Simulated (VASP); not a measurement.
# SiO2 (P3_221) in VASP: single point with PBE

Aim: the single point of SiO2 with PBE.

Program: VASP 6.6.1. These are calculated values, not measurements. Logs are shortened: lines on timing, memory, paths and dates and some standing lists are left out, and cuts for length are marked.

## (1) The cell of the first run

It takes space group P3_221 (No. 154, trigonal). The conventional cell has a = 4.916 Å, b = 4.916 Å, c = 5.408 Å, α = 90.00°, β = 90.00°, γ = 120.00°. Si (site symmetry 2) has 4 O at 1.61 Å within 2.1 Å. O (site symmetry 1) has 2 Si at 1.61 Å within 2.1 Å.

## (2) Single point, PBE

The input, INCAR:

```
PREC = Accurate
ENCUT = 600
EDIFF = 1E-6
ISMEAR = 0
SIGMA = 0.01
LREAL = F
LASPH = T
NELM = 120
ALGO = Normal
ISIF = 2
LWAVE = F
LCHARG = F
GGA = PE
NBANDS = 34
GGA_COMPAT = F
```

The input, KPOINTS:

```
Automatic mesh
0
Gamma
  4 4 3
```

The input, POSCAR:

```
SiO2
1.0
    4.9163600000      0.0000000000      0.0000000000
   -2.4581800000      4.2576930000      0.0000000000
    0.0000000000      0.0000000000      5.4084000000
Si O
3 6
Direct
    0.4697300000      0.0000000000      0.6666670000
    0.0000000000      0.4697300000      0.3333330000
    0.5302700000      0.5302700000      0.0000000000
    0.4135400000      0.2675800000      0.7855800000
    0.7324200000      0.1459600000      0.4522470000
    0.8540400000      0.5864600000      0.1189130000
    0.2675800000      0.4135400000      0.2144200000
    0.1459600000      0.7324200000      0.5477530000
    0.5864600000      0.8540400000      0.8810870000
```

Potentials or basis: VASP PAW PBE potentials, release 64 (Si, O).

On the command line:

```console
> cat potpaw_PBE.64/Si/POTCAR potpaw_PBE.64/O/POTCAR > POTCAR
> mpirun -np 1 vasp_std > vasp.out
```

OUTCAR:

```text
PREC = Accurate
   ENCUT = 600
   EDIFF = 1E-6
   ISMEAR = 0
   LREAL = F
   LASPH = T
   NELM = 120
   ISIF = 2
   GGA = PE

 ion  position               nearest neighbor table
   1  0.470  0.000  0.667-   4 1.61   8 1.61   5 1.61   9 1.61   3 3.06   3 3.06   2 3.06   2 3.06

   2  0.000  0.470  0.333-   7 1.61   5 1.61   6 1.61   8 1.61   3 3.06   3 3.06   1 3.06   1 3.06

   3  0.530  0.530  0.000-   6 1.61   9 1.61   7 1.61   4 1.61   2 3.06   2 3.06   1 3.06   1 3.06

   4  0.414  0.268  0.786-   1 1.61   3 1.61
   5  0.732  0.146  0.452-   2 1.61   1 1.61
   6  0.854  0.586  0.119-   3 1.61   2 1.61
   7  0.268  0.414  0.214-   2 1.61   3 1.61
   8  0.146  0.732  0.548-   1 1.61   2 1.61
   9  0.586  0.854  0.881-   3 1.61   1 1.61

  LATTYP: Found a hexagonal cell.
 ALAT       =     4.9163600000
 C/A-ratio  =     1.1000821746

  Lattice vectors:

 A1 = (   4.9163600000,   0.0000000000,   0.0000000000)
 A2 = (  -2.4581800000,   4.2576930000,   0.0000000000)
 A3 = (   0.0000000000,   0.0000000000,   5.4084000000)

Analysis of symmetry for initial positions (statically):
=====================================================================
 Subroutine PRICEL returns:
 Original cell was already a primitive cell.

 Routine SETGRP: Setting up the symmetry group for a
 hexagonal supercell.

 Subroutine GETGRP returns: Found  6 space group operations
 (whereof  2 operations were pure point group operations)
 out of a pool of 24 trial point group operations.

The static configuration has the point symmetry C_2 .
 The point group associated with its full space group is D_3 .

Analysis of symmetry for dynamics (positions and initial velocities):
=====================================================================
 Subroutine PRICEL returns:
 Original cell was already a primitive cell.

 Routine SETGRP: Setting up the symmetry group for a
 hexagonal supercell.

 Subroutine GETGRP returns: Found  6 space group operations
 (whereof  2 operations were pure point group operations)
 out of a pool of 24 trial point group operations.

The dynamic configuration has the point symmetry C_2 .
 The point group associated with its full space group is D_3 .

 Subroutine INISYM returns: Found  6 space group operations
 (whereof  2 operations are pure point group operations),
 and found     1 'primitive' translations

----------------------------------------------------------------------------------------

                                     Primitive cell

  volume of cell :     113.2105

  direct lattice vectors                    reciprocal lattice vectors
     4.916360000  0.000000000  0.000000000     0.203402517  0.117434489  0.000000000
    -2.458180000  4.257693000  0.000000000     0.000000000  0.234868977  0.000000000
     0.000000000  0.000000000  5.408400000     0.000000000  0.000000000  0.184897567

  length of vectors
     4.916360000  4.916360300  5.408400000     0.234868991  0.234868977  0.184897567

  position of ions in fractional coordinates (direct lattice)
     0.469730000  0.000000000  0.666667000
     0.000000000  0.469730000  0.333333000
     0.530270000  0.530270000  0.000000000
     0.413540000  0.267580000  0.785580000
     0.732420000  0.145960000  0.452247000
     0.854040000  0.586460000  0.118913000
     0.267580000  0.413540000  0.214420000
     0.145960000  0.732420000  0.547753000
     0.586460000  0.854040000  0.881087000

  ion indices of the primitive-cell ions
   primitive index   ion index
                 1           1
                 2           2
                 3           3
                 4           4
                 5           5
                 6           6
                 7           7
                 8           8
                 9           9

----------------------------------------------------------------------------------------

 KPOINTS: Automatic mesh

Automatic generation of k-mesh.
 Grid dimensions read from file:
 generate k-points for:    4    4    3

 Generating k-lattice:

  Cartesian coordinates                     Fractional coordinates (reciprocal lattice)
     0.050850629  0.029358622  0.000000000     0.250000000  0.000000000  0.000000000
     0.000000000  0.058717244  0.000000000     0.000000000  0.250000000  0.000000000
     0.000000000  0.000000000  0.061632522     0.000000000  0.000000000  0.333333333

  Length of vectors
     0.058717248  0.058717244  0.061632522

  Shift w.r.t. Gamma in fractional coordinates (k-lattice)
     0.000000000  0.000000000  0.000000000

 Subroutine IBZKPT returns following result:
 ===========================================

 Found      9 irreducible k-points:

 Following reciprocal coordinates:
            Coordinates               Weight
  0.000000  0.000000  0.000000      1.000000
  0.250000 -0.000000  0.000000      6.000000
  0.500000 -0.000000  0.000000      3.000000
  0.250000  0.250000  0.000000      6.000000
  0.000000  0.000000  0.333333      2.000000
  0.250000 -0.000000  0.333333      6.000000
  0.000000  0.250000  0.333333      6.000000
  0.500000 -0.000000  0.333333      6.000000
  0.250000  0.250000  0.333333     12.000000
   k-points           NKPTS =      9   k-points in BZ     NKDIM =      9   number of bands    NBANDS=     34
   number of dos      NEDOS =    301   number of ions     NIONS =      9
   total plane-waves  NPLWV =  76800
   dimension x,y,z NGX =    40 NGY =   40 NGZ =   48
   dimension x,y,z NGXF=    80 NGYF=   80 NGZF=   96
   ions per type =               3   6
   NGX,Y,Z   is equivalent  to a cutoff of  13.53, 13.53, 14.75 a.u.
   NGXF,Y,Z  is equivalent  to a cutoff of  27.05, 27.05, 29.51 a.u.
 SYSTEM =  unknown system
   PREC   = accura    normal or accurate (medium, high low for compatibility)
   ISTART =      0    job   : 0-new  1-cont  2-samecut
   ICHARG =      2    charge: 1-file 2-atom 10-const
   ISPIN  =      1    spin polarized calculation?
   LNONCOLLINEAR =      F non collinear calculations
   LSORBIT =      F    spin-orbit coupling
   LASPH  =      T    aspherical Exc in radial PAW
   ENCUT  =  600.0 eV  44.10 Ry    6.64 a.u.   9.82  9.82 10.80*2*pi/ulx,y,z
   NELM   =    120;   NELMIN=  2; NELMDL= -5     # of ELM steps
   EDIFF  = 0.1E-05   stopping-criterion for ELM
   LREAL  =      F    real-space projection
   EDIFFG = 0.1E-04   stopping-criterion for IOM
   NSW    =      0    number of steps for IOM
   IBRION =     -1    ionic relax: 0-MD 1-quasi-New 2-CG
   NFREE  =      0    steps in history (QN), initial steepest desc. (CG)
   ISIF   =      2    stress and relaxation
   ISYM   =      2    0-nonsym 1-usesym 2-fastsym
   POTIM  = 0.5000    time-step for ionic-motion
   TEBEG  =    0.0;   TEEND  =   0.0 temperature during run
   PSTRESS=    0.0 pullay stress
   NELECT =      48.0000    total number of electrons
   NUPDOWN=      -1.0000    fix difference up-down
   EMIN   =  10.00;   EMAX   =-10.00  energy-range for DOS
   EFERMI =   0.00;   METHOD = LEGACY
   ISMEAR =     0;   SIGMA  =   0.01  broadening in eV -4-tet -1-fermi 0-gaus
   EFERMI_NEDOS =   21; number of points for ismear=-14 and -15
   IALGO  =     38    algorithm
   IMIX   =      4    mixing-type and parameters
     AMIX     =   0.40;   BMIX     =  1.00
     AMIX_MAG =   1.60;   BMIX_MAG =  1.00
  volume/ion in A,a.u.               =      12.58        84.89
  Fermi-wavevector in a.u.,A,eV,Ry     =   1.229871  2.324120 20.579944  1.512583
  Thomas-Fermi vector in A             =   2.364742
   LORBIT       =      0    0 simple, 1 ext, 2 COOP (PROOUT), +10 PAW based schemes
   GGA     = PE    functional components
   LHFCALC =     F    Hartree Fock is set to
   AEXX    =    0.0000 exact exchange contribution
   IVDW    =     0    specifies the selected vdW correction
   LEPSILON=     F    determine dielectric tensor
   LRPA    =     F    only Hartree local field effects (RPA)
 non-spin polarized calculation
 Gauss-broadening in eV      SIGMA  =   0.01
  energy-cutoff  :      600.00
  volume of cell :      113.21
 maximum number of plane-waves:      3787
 NGX is ok and might be reduce to    40
   NGX = 19   NGY = 19   NGZ = 21

 number of electron      48.0000007 magnetization

 Free energy of the ion-electron system (eV)
  ---------------------------------------------------
  ext. energy  EPLUGINS =         0.00000000
  ---------------------------------------------------
  free energy    TOTEN  =       -71.05813090 eV

  energy without entropy =      -71.05813090  energy(sigma->0) =      -71.05813090

 E-fermi :   1.1186     XC(G=0):  -9.2011

 val. band max:        1.0619807111   @ k =   0.2500   0.2500   0.0000
 cond. band min:       7.0796018206   @ k =   0.0000   0.0000   0.0000
 fundamental gap:      6.0176211095
 Fermi energy:         1.1185688402

 k-point     1 :       0.0000    0.0000    0.0000
  band No.  band energies     occupation
      1     -18.3544      2.00000
      2     -16.8261      2.00000
      3     -16.8261      2.00000
      4     -16.1836      2.00000
      5     -16.1501      2.00000
      6     -16.1501      2.00000
[... 26 lines left out ...]
     33      13.7708      0.00000
     34      13.7710      0.00000

 k-point     2 :       0.2500   -0.0000    0.0000
  band No.  band energies     occupation
      1     -18.1766      2.00000
      2     -17.0319      2.00000
      3     -16.8023      2.00000
      4     -16.2248      2.00000
      5     -16.1811      2.00000
      6     -16.1607      2.00000
[... 26 lines left out ...]
     33      13.5867      0.00000
     34      13.7692      0.00000
[... 220 lines left out ...]
     33      12.7531      0.00000
     34      13.1785      0.00000

 k-point     9 :       0.2500    0.2500    0.3333
  band No.  band energies     occupation
      1     -17.8116      2.00000
      2     -17.3809      2.00000
      3     -16.8476      2.00000
      4     -16.2489      2.00000
      5     -16.2161      2.00000
      6     -16.1774      2.00000
[... 26 lines left out ...]
     33      12.8098      0.00000
     34      12.9780      0.00000

------------------------ aborting loop because EDIFF is reached ----------------------------------------

  FORCE on cell =-STRESS in cart. coord.  units (eV):
  Direction    XX          YY          ZZ          XY          YZ          ZX
  --------------------------------------------------------------------------------------
  -------------------------------------------------------------------------------------
  Total        4.8135668      4.8135675      4.8048548     -0.0000000      0.0000000      0.0000000
  in kB       68.1225283     68.1225394     67.9992344     -0.0000000      0.0000000      0.0000000
  external PRESSURE =      68.0814340 kB  Pullay stress =       0.0000000 kB

 VOLUME and BASIS-vectors are now :
 -----------------------------------------------------------------------------
  energy-cutoff  :      600.00
  volume of cell :      113.21
      direct lattice vectors                 reciprocal lattice vectors
     4.916360000  0.000000000  0.000000000     0.203402517  0.117434489  0.000000000
    -2.458180000  4.257693000  0.000000000     0.000000000  0.234868977  0.000000000
     0.000000000  0.000000000  5.408400000     0.000000000  0.000000000  0.184897567

 POSITION                                       TOTAL-FORCE (eV/Angst)
 -----------------------------------------------------------------------------------
      2.30936      0.00000      3.60560         0.038531      0.000000      0.000000
     -1.15468      1.99997      1.80280        -0.019265      0.033369      0.000000
      1.30350      2.25773      0.00000        -0.019265     -0.033369     -0.000000
      1.37535      1.13927      4.24873        -0.321115      0.024566     -0.140545
      3.24204      0.62145      2.44593         0.139282     -0.290377     -0.140545
      2.75714      2.49697      0.64313         0.181832      0.265810     -0.140545
      0.29896      1.76073      1.15967         0.181832     -0.265810      0.140545
     -1.08283      3.11842      2.96247        -0.321115     -0.024566      0.140545
      0.78386      3.63624      4.76527         0.139282      0.290377      0.140545
 -----------------------------------------------------------------------------------
    total drift:                               -0.001961     -0.002159      0.000002

  FREE ENERGIE OF THE ION-ELECTRON SYSTEM (eV)
  ---------------------------------------------------
  free  energy   TOTEN  =       -71.0581308987 eV

  energy  without entropy=      -71.0581308987  energy(sigma->0) =      -71.05813090
```

Wall time 53 s (1 thread of Intel Xeon 8481C, shared host); peak memory 0.26 GiB.

What came out:

```yaml
Free_energy: -71.0581 eV
Pressure: 6.8 GPa
Largest_force: 0.351 eV/Å
Band_gap_on_the_k_mesh: 6.02 eV (least direct gap 6.31 eV)
```

Forces on the atoms (eV/Å):
```
Si   0.039  0.000  0.000
Si  -0.019  0.033  0.000
Si  -0.019 -0.033  0.000
O   -0.321  0.025 -0.141
O    0.139 -0.290 -0.141
O    0.182  0.266 -0.141
O    0.182 -0.266  0.141
O   -0.321 -0.025  0.141
O    0.139  0.290  0.141
```

Levels at points of the mesh, in eV from the valence-band top:
| k point | band 20 | band 21 | band 22 | band 23 | band 24 | band 25 | band 26 | band 27 | band 28 | band 29 |
| --- | --- | --- | --- | --- | --- | --- | --- | --- | --- | --- |
| (0.00, 0.00, 0.00) | -0.98 | -0.98 | -0.66 | -0.29 | -0.29 | 6.02 | 9.33 | 9.33 | 9.79 | 9.79 |
| (0.50, 0.00, 0.00) | -1.08 | -1.01 | -0.76 | -0.24 | -0.01 | 8.28 | 9.02 | 9.73 | 9.74 | 10.55 |

Caveat: the cell stands under pressure.
